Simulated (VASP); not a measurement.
Here is a VASP 6.6.1 calculation.

Contents of INCAR:

```
  ALGO = Normal
  EDIFF = 1E-6
  ENCUT = 500
  GGA = PS
  GGA_COMPAT = False
  ISIF = 2
  ISMEAR = 0
  LASPH = True
  LCHARG = False
  LREAL = False
  LWAVE = False
  NBANDS = 12
  NELM = 120
  PREC = Accurate
  SIGMA = 0.1
```

File KPOINTS:

```
k-points
0
Gamma
  27 27 27
```

The input POSCAR:

```
Ga
1.0
   -1.6476899630      1.6476899630      1.6476899630
    1.6476899630     -1.6476899630      1.6476899630
    1.6476899630      1.6476899630     -1.6476899630
Ga
1
Direct
    0.0000000000      0.0000000000      0.0000000000
```

Potentials or basis: VASP PAW PBE potentials, release 64 (Ga_d).

Command:

```sh
$ cat potpaw_PBE.64/Ga_d/POTCAR > POTCAR
$ mpirun -np 1 vasp_std > vasp.out
```

**Question.** Predict the pressure.

**Answer.** 0.2 GPa.

**Question.** What does it give for the band gap on the k mesh?

**Answer.** Zero (an odd number of electrons rules out a gap without spin polarisation).

Caveat: the PAW data sets were made with another functional, which shifts forces and pressure a little.

Cost: the PBEsol single point behind this took 67 s (wall time) on one MPI rank of AMD EPYC 7R43 (Zen 3). The host was shared with other jobs, which can slow a run.
